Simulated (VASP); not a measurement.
# Fe (P6_3/mmc) in VASP: notebook

Runs on Fe. Level: PBEsol. Tasks: relaxation of cell and atoms.

Program: VASP 6.6.1. These are calculated values, not measurements. Logs are shortened: lines on timing, memory, paths and dates and some standing lists are left out, and cuts for length are marked.

## (1) The cell of the first run

The structure is hexagonal, space group P6_3/mmc (No. 194). Conventional cell: a = 2.411 Å, b = 2.411 Å, c = 3.814 Å, α = 90.00°, β = 90.00°, γ = 120.00°. Fe (site symmetry -6m2) has 12 Fe at 2.36 to 2.41 Å within 3.1 Å.

This isn't the form of Fe at room conditions, which is bcc.

## (2) Relaxation of cell and atoms, PBEsol, target pressure 3 GPa, at which the enthalpy is minimised

INCAR reads:

```
SYSTEM = Fe
PREC = Accurate
ENCUT = 600
EDIFF = 1E-7
ISMEAR = 0
SIGMA = 0.1
LREAL = .FALSE.
LASPH = .TRUE.
NELM = 120
ALGO = Normal
ISIF = 3
LWAVE = .FALSE.
LCHARG = .FALSE.
GGA = PS
IBRION = 2
NSW = 70
EDIFFG = -0.004
PSTRESS = 30.0
GGA_COMPAT = .FALSE.
NELMIN = 4
```

KPOINTS reads:

```
regular mesh
0
G
  27 27 16
  0 0 0
```

POSCAR reads:

```
Fe
1.0
    2.4107350907      0.0000000000      0.0000000000
   -1.2053675454      2.0877578304      0.0000000000
    0.0000000000      0.0000000000      3.8141648451
Fe
2
Direct
    0.3333333333      0.6666666667      0.2500000000
    0.6666666667      0.3333333333      0.7500000000
```

Potentials or basis: VASP PAW PBE potentials, release 64 (Fe).

Command:

```console
$ cat potpaw_PBE.64/Fe/POTCAR > POTCAR
$ mpirun -np 1 vasp_std > vasp.out
```

OUTCAR:

```text
SYSTEM = Fe
   PREC = Accurate
   ENCUT = 600
   EDIFF = 1E-7
   ISMEAR = 0
   LREAL = .FALSE.
   LASPH = .TRUE.
   NELM = 120
   ISIF = 3
   GGA = PS
   IBRION = 2
   NSW = 70
   EDIFFG = -0.004
   PSTRESS = 30.0
   NELMIN = 4

 ion  position               nearest neighbor table
   1  0.333  0.667  0.250-   2 2.36   2 2.36   2 2.36   2 2.36   2 2.36   2 2.36
   2  0.667  0.333  0.750-   1 2.36   1 2.36   1 2.36   1 2.36   1 2.36   1 2.36

  LATTYP: Found a hexagonal cell.
 ALAT       =     2.4107350907
 C/A-ratio  =     1.5821584295

  Lattice vectors:

 A1 = (   2.4107350907,   0.0000000000,   0.0000000000)
 A2 = (  -1.2053675454,   2.0877578304,   0.0000000000)
 A3 = (   0.0000000000,   0.0000000000,   3.8141648451)

Analysis of symmetry for initial positions (statically):
=====================================================================
 Subroutine PRICEL returns:
 Original cell was already a primitive cell.

 Routine SETGRP: Setting up the symmetry group for a
 hexagonal supercell.

 Subroutine GETGRP returns: Found 24 space group operations
 (whereof 12 operations were pure point group operations)
 out of a pool of 24 trial point group operations.

The static configuration has the point symmetry D_3d.
 The point group associated with its full space group is D_6h.

Analysis of symmetry for dynamics (positions and initial velocities):
=====================================================================
 Subroutine PRICEL returns:
 Original cell was already a primitive cell.

 Routine SETGRP: Setting up the symmetry group for a
 hexagonal supercell.

 Subroutine GETGRP returns: Found 24 space group operations
 (whereof 12 operations were pure point group operations)
 out of a pool of 24 trial point group operations.

The dynamic configuration has the point symmetry D_3d.
 The point group associated with its full space group is D_6h.

 Subroutine INISYM returns: Found 24 space group operations
 (whereof 12 operations are pure point group operations),
 and found     1 'primitive' translations

----------------------------------------------------------------------------------------

                                     Primitive cell

  volume of cell :      19.1968

  direct lattice vectors                    reciprocal lattice vectors
     2.410735091  0.000000000  0.000000000     0.414811235  0.239491378  0.000000000
    -1.205367545  2.087757830  0.000000000     0.000000000  0.478982756  0.000000000
     0.000000000  0.000000000  3.814164845     0.000000000  0.000000000  0.262180593

  length of vectors
[... 98 lines left out ...]
   EFERMI_NEDOS =   21; number of points for ismear=-14 and -15
   IALGO  =     38    algorithm
   IMIX   =      4    mixing-type and parameters
     AMIX     =   0.40;   BMIX     =  1.00
     AMIX_MAG =   1.60;   BMIX_MAG =  1.00
  volume/ion in A,a.u.               =       9.60        64.77
  Fermi-wavevector in a.u.,A,eV,Ry     =   1.540654  2.911414 32.294992  2.373615
  Thomas-Fermi vector in A             =   2.646711
   LORBIT       =      0    0 simple, 1 ext, 2 COOP (PROOUT), +10 PAW based schemes
   GGA     = PS    functional components
   LHFCALC =     F    Hartree Fock is set to
   AEXX    =    0.0000 exact exchange contribution
   IVDW    =     0    specifies the selected vdW correction
   LEPSILON=     F    determine dielectric tensor
   LRPA    =     F    only Hartree local field effects (RPA)
 conjugate gradient relaxation of ions
 non-spin polarized calculation
 Gauss-broadening in eV      SIGMA  =   0.10
  energy-cutoff  :      600.00
  volume of cell :       19.20
 maximum number of plane-waves:       660
 NGX is ok and might be reduce to    20
   NGX =  9   NGY =  9   NGZ = 15

--------------------------------------- Ionic step        1  -------------------------------------------

 number of electron      15.9999994 magnetization

 Free energy of the ion-electron system (eV)
  ---------------------------------------------------
  ext. energy  EPLUGINS =         0.00000000
  ---------------------------------------------------
  free energy    TOTEN  =       -17.86798947 eV

  energy without entropy =      -17.85625392  energy(sigma->0) =      -17.86212170

------------------------ aborting loop because EDIFF is reached ----------------------------------------

  FORCE on cell =-STRESS in cart. coord.  units (eV):
  Direction    XX          YY          ZZ          XY          YZ          ZX
  --------------------------------------------------------------------------------------
  -------------------------------------------------------------------------------------
  Total        0.8389072      0.8389072      0.8111540     -0.0000000     -0.0000000      0.0000000
  in kB       70.0157001     70.0157001     67.6994029     -0.0000000     -0.0000000      0.0000000
  external PRESSURE =      39.2436011 kB  Pullay stress =      30.0000000 kB
[... 253 lines left out ...]
--------------------------------------- Ionic step        8  -------------------------------------------

 number of electron      15.9999992 magnetization

 Free energy of the ion-electron system (eV)
  ---------------------------------------------------
  ext. energy  EPLUGINS =         0.00000000
  ---------------------------------------------------
  free energy    TOTEN  =       -17.87470545 eV

  energy without entropy =      -17.86277752  energy(sigma->0) =      -17.86874149

 E-fermi :   7.3063     XC(G=0): -14.2392

 val. band max:        7.3055156054   @ k =   0.1481   0.0741   0.3750
 cond. band min:       7.3068015633   @ k =   0.0000   0.0000   0.3750
 fundamental gap:      0.0012859579
 Fermi energy:         7.3062832451

 k-point     1 :       0.0000    0.0000    0.0000
  band No.  band energies     occupation
      1      -1.9364      2.00000
      2       2.0456      2.00000
      3       5.5208      2.00000
      4       5.5208      2.00000
      5       5.6607      2.00000
      6       6.0257      2.00000
      7       6.0257      2.00000
      8       6.3978      2.00000
      9       6.3978      2.00000
     10       7.8338      0.00000
     11       8.0731      0.00000
     12       8.0731      0.00000
[... 331 lines left out ...]
 k-point    24 :       0.3704    0.0370    0.0000
  band No.  band energies     occupation
      1       2.0795      2.00000
      2       2.7732      2.00000
      3       3.1054      2.00000
      4       4.6913      2.00000
      5       5.2947      2.00000
      6       5.7692      2.00000
      7       5.9677      2.00000
      8       7.8710      0.00000
      9       7.9881      0.00000
     10       8.4381      0.00000
     11       8.6305      0.00000
     12      14.9615      0.00000

 [... further k-points ...]
[... 5 lines left out ...]
  --------------------------------------------------------------------------------------
  -------------------------------------------------------------------------------------
  Total        0.3626336      0.3626336      0.3641399     -0.0000000     -0.0000000      0.0000000
  in kB       29.9259533     29.9259533     30.0502610     -0.0000000     -0.0000000      0.0000000
  external PRESSURE =      -0.0326108 kB  Pullay stress =      30.0000000 kB
[... 21 lines left out ...]
  energy  without entropy=      -17.8627775236  energy(sigma->0) =      -17.86874149

  enthalpy is  TOTEN    =       -17.5111745934 eV   P V=        0.3635308570

 reached required accuracy - stopping structural energy minimisation
```

Run time: 12 min. Hardware: 1 thread of Oxide Virtual Turin-like, shared host; peak memory 0.27 GiB.

What came out:

```yaml
Free_energy: -17.8747 eV
Relaxed_volume: 9.71 Å³/atom
Relaxed_cell: a = 2.420 Å, b = 2.420 Å, c = 3.827 Å, α = 90.00°, β = 90.00°, γ = 120.00°
Space_group_after_relaxing_to_0.1_Å: P6_3/mmc (No. 194)
Energy_change_on_relaxing_the_run_minimises_the_enthalpy: -3.4 meV/atom
Ionic_steps: 8
Pressure_after_relaxing: 3.0 GPa
Band_gap_on_the_k_mesh: zero (bands 8 and 9 overlap by 2.07 eV)
```

Step by step:
```csv
step,energy change (eV),largest force (eV/Å),pressure (GPa),volume (Å³)
1,0.0000,0.0000,6.92,19.20
2,-0.0048,0.0000,-4.22,19.86
3,-0.0067,0.0000,2.97,19.42
4,-0.0067,0.0000,3.04,19.41
5,-0.0067,0.0000,3.06,19.41
6,-0.0067,0.0000,3.06,19.41
7,-0.0068,0.0000,2.91,19.42
8,-0.0067,0.0000,3.00,19.41
```

Final structure:
```
CELL_PARAMETERS angstrom
2.42044 0.00000 0.00000
-1.21022 2.09616 0.00000
0.00000 0.00000 3.82659
ATOMIC_POSITIONS crystal
Fe 0.33333 0.66667 0.25000
Fe 0.66667 0.33333 0.75000
```

Levels at points of the mesh, in eV from the Fermi level:
| k point | band 6 | band 7 | band 8 | band 9 | band 10 | band 11 |
| --- | --- | --- | --- | --- | --- | --- |
| (0.00, 0.00, 0.00) | -1.28 | -1.28 | -0.91 | -0.91 | 0.53 | 0.77 |
| (0.00, 0.00, 0.50) | -1.91 | -1.91 | -1.91 | 0.35 | 0.35 | 0.35 |

Caveat: the cell is relaxed towards a set pressure, so the run minimises the enthalpy, not the energy; the PAW data sets were made with another functional, which shifts forces and pressure a little; the run has no spin polarisation. Spin polarisation is off, so any magnetic state and its effect on volume and gap are missing.

## (3) Relaxation of cell and atoms, PBEsol, target pressure 1e-06 GPa, at which the enthalpy is minimised

This run uses another cell than the first one, of 9.72 Å³/atom.

INCAR reads:

```
  PREC = Accurate
  ENCUT = 600
  EDIFF = 1E-7
  ISMEAR = 0
  SIGMA = 0.1
  LREAL = F
  LASPH = T
  NELM = 120
  ALGO = Normal
  ISIF = 3
  LWAVE = F
  LCHARG = F
  GGA = PS
  IBRION = 2
  NSW = 70
  EDIFFG = -0.004
  PSTRESS = 9.999999999999999e-06
  GGA_COMPAT = F
  NELMIN = 4
```

KPOINTS reads:

```
regular mesh
0
Gamma
  27 27 16
```

POSCAR reads:

```
Fe
1.0
    2.4214140518      0.0000000000      0.0000000000
   -1.2107070259      2.0970060819      0.0000000000
    0.0000000000      0.0000000000      3.8298147661
Fe
2
Direct
    0.3333333333      0.6666666667      0.2500000000
    0.6666666667      0.3333333333      0.7500000000
```

Potentials or basis: VASP PAW PBE potentials, release 64 (Fe).

Command:

```console
$ cat potpaw_PBE.64/Fe/POTCAR > POTCAR
$ mpirun -np 1 vasp_std > vasp.out
```

OUTCAR:

```text
PREC = Accurate
   ENCUT = 600
   EDIFF = 1E-7
   ISMEAR = 0
   LREAL = F
   LASPH = T
   NELM = 120
   ISIF = 3
   GGA = PS
   IBRION = 2
   NSW = 70
   EDIFFG = -0.004
   PSTRESS = 9.999999999999999e-06
   NELMIN = 4

 ion  position               nearest neighbor table
   1  0.333  0.667  0.250-   2 2.37   2 2.37   2 2.37   2 2.37   2 2.37   2 2.37
   2  0.667  0.333  0.750-   1 2.37   1 2.37   1 2.37   1 2.37   1 2.37   1 2.37

  LATTYP: Found a hexagonal cell.
 ALAT       =     2.4214140518
 C/A-ratio  =     1.5816439007

  Lattice vectors:

 A1 = (   2.4214140518,   0.0000000000,   0.0000000000)
 A2 = (  -1.2107070259,   2.0970060819,   0.0000000000)
 A3 = (   0.0000000000,   0.0000000000,   3.8298147661)

Analysis of symmetry for initial positions (statically):
[... 300 lines left out ...]

 E-fermi :   7.1976     XC(G=0): -14.1850

 val. band max:        7.1969203426   @ k =   0.1481   0.0741   0.3750
 cond. band min:       7.1977664537   @ k =   0.0000   0.0000   0.3750
 fundamental gap:      0.0008461111
 Fermi energy:         7.1975899156

 k-point     1 :       0.0000    0.0000    0.0000
  band No.  band energies     occupation
      1      -1.9910      2.00000
      2       1.9954      2.00000
      3       5.4365      2.00000
      4       5.4365      2.00000
      5       5.5762      2.00000
      6       5.9346      2.00000
      7       5.9346      2.00000
      8       6.2996      2.00000
      9       6.2996      2.00000
     10       7.7252      0.00000
     11       7.9546      0.00000
     12       7.9546      0.00000
[... 331 lines left out ...]
 k-point    24 :       0.3704    0.0370    0.0000
  band No.  band energies     occupation
      1       2.0149      2.00000
      2       2.7208      2.00000
      3       3.0513      2.00000
      4       4.6088      2.00000
      5       5.2117      2.00000
      6       5.6807      2.00000
      7       5.8771      2.00000
      8       7.7538      0.00000
      9       7.8697      0.00000
     10       8.3146      0.00000
     11       8.5036      0.00000
     12      14.7842      0.00000

 [... further k-points ...]
[... 5 lines left out ...]
  --------------------------------------------------------------------------------------
  -------------------------------------------------------------------------------------
  Total       -0.0012215     -0.0012215      0.0039049      0.0000000      0.0000000     -0.0000000
  in kB       -0.0998895     -0.0998895      0.3193224      0.0000000      0.0000000     -0.0000000
  external PRESSURE =       0.0398378 kB  Pullay stress =       0.0000100 kB
[... 21 lines left out ...]
  energy  without entropy=      -17.8643975683  energy(sigma->0) =      -17.87044202

  enthalpy is  TOTEN    =       -17.8764863528 eV   P V=        0.0000001223

 reached required accuracy - stopping structural energy minimisation
```

Run time: 5.3 min. Hardware: 1 thread of Oxide Virtual Turin-like, shared host; peak memory 0.27 GiB.

Results:

```
Free energy                                                : -17.8765 eV
Relaxed volume                                             : 9.80 Å³/atom
Relaxed cell                                               : a = 2.428 Å, b = 2.428 Å, c = 3.837 Å, α = 90.00°, β = 90.00°, γ = 120.00°
Space group after relaxing (to 0.1 Å)                      : P6_3/mmc (No. 194)
Energy change on relaxing (the run minimises the enthalpy) : -0.6 meV/atom
Ionic steps                                                : 4
Pressure after relaxing                                    : 0.0 GPa
Band gap on the k mesh                                     : zero (bands 8 and 9 overlap by 2.04 eV)
```

Step by step:
```tsv
step	energy change (eV)	largest force (eV/Å)	pressure (GPa)	volume (Å³)
1	0.0000	0.0000	2.46	19.45
2	0.0028	0.0000	-4.41	19.87
3	-0.0011	0.0000	0.00	19.59
4	-0.0011	0.0000	0.00	19.59
```

Final structure:
```cif
data_structure
_symmetry_space_group_name_H-M 'P 1'
_symmetry_Int_Tables_number 1
_cell_length_a 2.4281
_cell_length_b 2.4281
_cell_length_c 3.8374
_cell_angle_alpha 90.000
_cell_angle_beta 90.000
_cell_angle_gamma 120.000
_cell_volume 19.59
loop_
_atom_site_label
_atom_site_type_symbol
_atom_site_fract_x
_atom_site_fract_y
_atom_site_fract_z
_atom_site_occupancy
Fe1 Fe 0.33333 0.66667 0.25000 1
Fe2 Fe 0.66667 0.33333 0.75000 1
```

Levels at points of the mesh, in eV from the Fermi level:
```csv
k point,band 6,band 7,band 8,band 9,band 10,band 11
"(0.00, 0.00, 0.00)",-1.26,-1.26,-0.90,-0.90,0.53,0.76
"(0.00, 0.00, 0.50)",-1.89,-1.89,-1.89,0.34,0.34,0.34
```

Caveat: the cell is relaxed towards a set pressure, so the run minimises the enthalpy, not the energy; the PAW data sets were made with another functional, which shifts forces and pressure a little; the run has no spin polarisation. Spin polarisation is off, so any magnetic state and its effect on volume and gap are missing.

(Continued in part 2 of 2.)
